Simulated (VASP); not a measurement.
# Ta in VASP: single point with BLYP

Aim: the single point of Ta with BLYP.

All numbers are computed with VASP 6.6.1; they aren't measurements. Logs are shortened: lines on timing, memory, paths and dates and some standing lists are left out, and cuts for length are marked.

## (1) The cell of the first run

The cell holds a wire or tube with vacuum around it, 4 atoms: a = 22.709 Å, b = 22.709 Å, c = 2.377 Å, α = 90.00°, β = 90.00°, γ = 90.00°.

## (2) Single point, BLYP

File INCAR:

```
SYSTEM = Ta
  AGGAC = 1.0
  AGGAX = 1.0
  ALDAC = 0.0
  ALDAX = 1.0
  ALGO = Normal
  EDIFF = 1E-6
  ENCUT = 520
  GGA = B5
  ISIF = 2
  ISMEAR = 1
  LASPH = .TRUE.
  LCHARG = .TRUE.
  LELF = .TRUE.
  LREAL = .FALSE.
  LVHAR = .TRUE.
  LWAVE = .FALSE.
  NBANDS = 30
  NELM = 60
  PREC = Accurate
  SIGMA = 0.05
```

File KPOINTS:

```
k-points
0
G
  2 2 11
  0 0 0
```

File POSCAR:

```
Ta
1.0
   22.7091107600      0.0000000000      0.0000000000
    0.0000000000     22.7091107600      0.0000000000
    0.0000000000      0.0000000000      2.3772801000
Ta
4
Direct
    0.3186285300      0.8186285300      0.0000000000
    0.6813714700      0.1813714700      0.0000000000
    0.1813714700      0.3186285300      0.0000000000
    0.8186285300      0.6813714700      0.0000000000
```

Potentials or basis: VASP PAW PBE potentials, release 64 (Ta_pv).

Command:

```bash
> cat potpaw_PBE.64/Ta_pv/POTCAR > POTCAR
> mpirun -np 1 vasp_std > vasp.out
```

OUTCAR:

```text
SYSTEM = Ta
   EDIFF = 1E-6
   ENCUT = 520
   GGA = B5
   ISIF = 2
   ISMEAR = 1
   LASPH = .TRUE.
   LREAL = .FALSE.
   NELM = 60
   PREC = Accurate

 ion  position               nearest neighbor table
   1  0.319  0.819  0.000-
   2  0.681  0.181  0.000-
   3  0.181  0.319  0.000-
   4  0.819  0.681  0.000-

  LATTYP: Found a simple tetragonal cell.
 ALAT       =    22.7091107600
 C/A-ratio  =     0.1046839801

  Lattice vectors:

 A1 = (  22.7091107600,   0.0000000000,   0.0000000000)
 A2 = (   0.0000000000,  22.7091107600,   0.0000000000)
 A3 = (   0.0000000000,   0.0000000000,   2.3772801000)

Analysis of symmetry for initial positions (statically):
=====================================================================
 Subroutine PRICEL returns:
 Original cell was already a primitive cell.

 Routine SETGRP: Setting up the symmetry group for a
 simple tetragonal supercell.

 Subroutine GETGRP returns: Found 16 space group operations
 (whereof  8 operations were pure point group operations)
 out of a pool of 16 trial point group operations.

The static configuration has the point symmetry C_4h.
 The point group associated with its full space group is D_4h.

Analysis of symmetry for dynamics (positions and initial velocities):
=====================================================================
 Subroutine PRICEL returns:
 Original cell was already a primitive cell.

 Routine SETGRP: Setting up the symmetry group for a
 simple tetragonal supercell.

 Subroutine GETGRP returns: Found 16 space group operations
 (whereof  8 operations were pure point group operations)
 out of a pool of 16 trial point group operations.

The dynamic configuration has the point symmetry C_4h.
 The point group associated with its full space group is D_4h.

 Subroutine INISYM returns: Found 16 space group operations
 (whereof  8 operations are pure point group operations),
 and found     1 'primitive' translations

----------------------------------------------------------------------------------------

                                     Primitive cell

  volume of cell :    1225.9722

  direct lattice vectors                    reciprocal lattice vectors
[... 80 lines left out ...]
   LSORBIT =      F    spin-orbit coupling
   LASPH  =      T    aspherical Exc in radial PAW
   ENCUT  =  520.0 eV  38.22 Ry    6.18 a.u.  42.22 42.22  4.42*2*pi/ulx,y,z
   NELM   =     60;   NELMIN=  2; NELMDL= -5     # of ELM steps
   EDIFF  = 0.1E-05   stopping-criterion for ELM
   LREAL  =      F    real-space projection
   EDIFFG = 0.1E-04   stopping-criterion for IOM
   NSW    =      0    number of steps for IOM
   IBRION =     -1    ionic relax: 0-MD 1-quasi-New 2-CG
   NFREE  =      0    steps in history (QN), initial steepest desc. (CG)
   ISIF   =      2    stress and relaxation
   ISYM   =      2    0-nonsym 1-usesym 2-fastsym
   POTIM  = 0.5000    time-step for ionic-motion
   TEBEG  =    0.0;   TEEND  =   0.0 temperature during run
   PSTRESS=    0.0 pullay stress
   NELECT =      44.0000    total number of electrons
   NUPDOWN=      -1.0000    fix difference up-down
   EMIN   =  10.00;   EMAX   =-10.00  energy-range for DOS
   EFERMI =   0.00;   METHOD = LEGACY
   ISMEAR =     1;   SIGMA  =   0.05  broadening in eV -4-tet -1-fermi 0-gaus
   EFERMI_NEDOS =   21; number of points for ismear=-14 and -15
   IALGO  =     38    algorithm
   IMIX   =      4    mixing-type and parameters
     AMIX     =   0.40;   BMIX     =  1.00
     AMIX_MAG =   1.60;   BMIX_MAG =  1.00
  volume/ion in A,a.u.               =     306.49      2068.32
  Fermi-wavevector in a.u.,A,eV,Ry     =   0.540006  1.020464  3.967552  0.291607
  Thomas-Fermi vector in A             =   1.566943
   LORBIT       =      0    0 simple, 1 ext, 2 COOP (PROOUT), +10 PAW based schemes
   GGA     = B5    functional components
   LHFCALC =     F    Hartree Fock is set to
   AEXX    =    0.0000 exact exchange contribution
   IVDW    =     0    specifies the selected vdW correction
   LEPSILON=     F    determine dielectric tensor
   LRPA    =     F    only Hartree local field effects (RPA)
 non-spin polarized calculation
 Methfessel and Paxton  Order N= 1 SIGMA  =   0.05
  energy-cutoff  :      520.00
  volume of cell :     1225.97
 maximum number of plane-waves:     33232
 NGX is ok and might be reduce to   180

 number of electron      43.9999998 magnetization

 Free energy of the ion-electron system (eV)
  ---------------------------------------------------
  ext. energy  EPLUGINS =         0.00000000
  ---------------------------------------------------
  free energy    TOTEN  =       -24.12996763 eV

  energy without entropy =      -24.10413476  energy(sigma->0) =      -24.12135667

 E-fermi :  -3.3607     XC(G=0):  -1.7318

 val. band max:       -3.3730859556   @ k =   0.5000   0.5000   0.0909
 cond. band min:      -3.3508767806   @ k =   0.0000   0.0000   0.1818
 fundamental gap:      0.0222091750
 Fermi energy:        -3.3606768581

 k-point     1 :       0.0000    0.0000    0.0000
  band No.  band energies     occupation
      1     -37.8389      2.00000
      2     -37.8389      2.00000
      3     -37.8389      2.00000
      4     -37.8389      2.00000
      5     -37.8388      2.00000
      6     -37.8388      2.00000
[... 583 lines left out ...]
     29      -1.1155      0.00000
     30      -1.1155      0.00000

------------------------ aborting loop because EDIFF is reached ----------------------------------------

  FORCE on cell =-STRESS in cart. coord.  units (eV):
  Direction    XX          YY          ZZ          XY          YZ          ZX
  --------------------------------------------------------------------------------------
  -------------------------------------------------------------------------------------
  Total       -0.0571082     -0.0571082      8.5601504      0.0000000     -0.0000000      0.0000000
  in kB       -0.0746326     -0.0746326     11.1869414      0.0000000     -0.0000000      0.0000000
  external PRESSURE =       3.6792254 kB  Pullay stress =       0.0000000 kB

 VOLUME and BASIS-vectors are now :
 -----------------------------------------------------------------------------
  energy-cutoff  :      520.00
  volume of cell :     1225.97
      direct lattice vectors                 reciprocal lattice vectors
    22.709110760  0.000000000  0.000000000     0.044035190  0.000000000  0.000000000
     0.000000000 22.709110760  0.000000000     0.000000000  0.044035190  0.000000000
     0.000000000  0.000000000  2.377280100     0.000000000  0.000000000  0.420648791

 POSITION                                       TOTAL-FORCE (eV/Angst)
 -----------------------------------------------------------------------------------
      7.23577     18.59033      0.00000        -0.000189     -0.000189      0.000000
     15.47334      4.11878      0.00000         0.000189      0.000189      0.000000
      4.11878      7.23577      0.00000         0.000189     -0.000189      0.000000
     18.59033     15.47334      0.00000        -0.000189      0.000189     -0.000000
 -----------------------------------------------------------------------------------
    total drift:                                0.000000      0.000000     -0.000000

  FREE ENERGIE OF THE ION-ELECTRON SYSTEM (eV)
  ---------------------------------------------------
  free  energy   TOTEN  =       -24.1299676258 eV

  energy  without entropy=      -24.1041347570  energy(sigma->0) =      -24.12135667
```

OSZICAR:

```text
N       E                     dE             d eps       ncg     rms          rms(c)
DAV:   1     0.223408381431E+03    0.22341E+03   -0.20106E+04  1608   0.967E+02
DAV:   2     0.875433095998E+01   -0.21465E+03   -0.20230E+03  1472   0.199E+02
DAV:   3    -0.215902456686E+02   -0.30345E+02   -0.25939E+02  1532   0.430E+01
[... 33 lines left out ...]
DAV:  37    -0.241299781527E+02   -0.18759E-04   -0.16990E-04   936   0.694E-02    0.686E-03
DAV:  38    -0.241299800874E+02   -0.19347E-05   -0.14650E-05  1088   0.161E-02    0.680E-03
DAV:  39    -0.241299673187E+02    0.12769E-04   -0.10740E-04   972   0.522E-02    0.490E-03
DAV:  40    -0.241299676917E+02   -0.37309E-06   -0.18984E-05   972   0.233E-02    0.479E-03
DAV:  41    -0.241299676258E+02    0.65945E-07   -0.40603E-07   720   0.291E-03
   1 F= -.24129968E+02 E0= -.24121357E+02  d E =-.258329E-01
```

It took 39 min on 1 thread of Intel Xeon Platinum 8488C (Sapphire Rapids), shared host; peak memory 1.3 GiB.

Results:

* Free energy: -24.1300 eV
* Band gap on the k mesh: zero (bands 22 and 23 overlap by 2.39 eV)

Levels at points of the mesh, in eV from the Fermi level:
```csv
k point,band 20,band 21,band 22,band 23,band 24,band 25
"(0.00, 0.00, 0.00)",-1.65,-0.16,-0.16,-0.16,-0.16,-0.16
"(0.50, 0.00, 0.00)",-1.65,-0.16,-0.16,-0.16,-0.16,-0.16
"(0.50, 0.50, 0.00)",-1.65,-0.16,-0.16,-0.16,-0.16,-0.16
```

Caveat: the PAW data sets were made with another functional, which shifts forces and pressure a little; spin-orbit coupling is left out, which moves the levels of the heavy elements.

The gap in the log of VASP goes by the Fermi energy; the results here count the filled bands.